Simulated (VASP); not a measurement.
Input of a VASP 6.6.1 run:

The input INCAR:

```
  PREC = Accurate
  ENCUT = 400
  EDIFF = 1E-6
  ISMEAR = -1
  SIGMA = 0.01
  LREAL = Auto
  LASPH = T
  NELM = 120
  ALGO = Normal
  ISIF = 2
  LWAVE = F
  LCHARG = F
  GGA = PE
  NBANDS = 158
  NELECT = 276.0
  GGA_COMPAT = F
```

File KPOINTS:

```
Automatic mesh
0
Gamma
  1 1 1
```

The input POSCAR:

```
ZrGa14As16
1.0
   -5.6649742000      5.6649742000     -5.6649742000
    5.6649742000      5.6649742000      5.6649742000
    5.6649742000     -5.6649742000     -5.6649742000
Zr Ga As
1 14 16
Direct
    0.1694956528      0.1713258465      0.3809464834
    0.0017120113      0.2358197854      0.7488734018
    0.0130146224      0.4985772927      0.5053098035
   -0.0157847144      0.7241578435      0.2347024811
    0.2384492766     -0.0022973626      0.7487544250
    0.2699172046      0.5222485391      0.2493694499
    0.2215191024      0.7489860236     -0.0149124245
    0.4973300673      0.0080892690      0.5046992977
    0.5233010593      0.2652904403      0.2483092509
    0.4854917080      0.4870973640     -0.0369740431
    0.5237514586      0.7517216054      0.7643948317
    0.7174737883     -0.0167039596      0.2370016089
    0.7539095235      0.2331828802     -0.0082049800
    0.7428146804      0.5083728360      0.7529628290
    0.7647654424      0.7632903253      0.5079240255
    0.0020875647     -0.0011191578      0.7830646431
   -0.0214730016      0.2338602884      0.4888715115
    0.0041846616      0.4856180987      0.2476143669
   -0.0138708487      0.7703958299      0.0060324194
    0.2359973678     -0.0158924819      0.4902399202
    0.2670853294      0.2647966164      0.2049401214
    0.2467483435      0.5066368175     -0.0159717409
    0.2636779882      0.7543410348      0.7523129585
    0.4747905118     -0.0040209362      0.2436190265
    0.5056576427      0.2474327244     -0.0164863063
    0.4457763462      0.4477496120      0.6824640967
    0.5155631600      0.7661601530      0.5120163654
    0.7818205951      0.0042591544      0.0236796312
    0.7542193220      0.2560239374      0.7489186800
    0.7676218543      0.5121281047      0.5088571277
    0.7308329842      0.7317622029      0.2328827905
```

Potentials or basis: VASP PAW PBE potentials, release 64 (Zr_sv, Ga_d, As).

The run is started by

```bash
$ cat potpaw_PBE.64/Zr_sv/POTCAR potpaw_PBE.64/Ga_d/POTCAR potpaw_PBE.64/As/POTCAR > POTCAR
$ mpirun -np 1 vasp_gam > vasp.out
```

Problem. Estimate the largest force.

Solution. 0.576 eV/Å.

Forces in eV/Å, atoms in the order of the input:
```
Zr   0.361  0.256 -0.368
Ga   0.038 -0.020  0.015
Ga   0.026  0.020  0.026
Ga  -0.039  0.013  0.074
Ga  -0.015 -0.003 -0.009
Ga   0.005 -0.026  0.036
Ga  -0.010 -0.030  0.020
Ga  -0.041  0.016 -0.033
Ga  -0.023 -0.023  0.025
Ga  -0.005 -0.041 -0.010
Ga  -0.007 -0.002  0.011
Ga  -0.052  0.026  0.036
Ga  -0.046 -0.039 -0.023
Ga   0.013  0.024  0.004
Ga  -0.024 -0.032  0.005
As  -0.003 -0.021 -0.005
As   0.073 -0.035  0.049
As  -0.009 -0.017  0.048
As   0.045  0.076  0.046
As  -0.091 -0.051 -0.060
As  -0.041 -0.017  0.082
As   0.005 -0.015  0.009
As   0.013 -0.003  0.006
As  -0.026 -0.013  0.019
As  -0.020 -0.015 -0.013
As  -0.014 -0.045  0.020
As  -0.028 -0.011 -0.003
As  -0.078  0.047 -0.057
As   0.011  0.008  0.009
As  -0.010 -0.018  0.021
As  -0.008 -0.010  0.020
```

Caveat: the k points lie up to 0.78 Å⁻¹ apart; the cell carries a net charge on a neutralising background, which shifts energy and pressure.

Timing: the PBE single point behind this (31 atoms in its input) took 4.4 min on one MPI rank of Intel Xeon 8481C. The host was shared, so the time is rough.
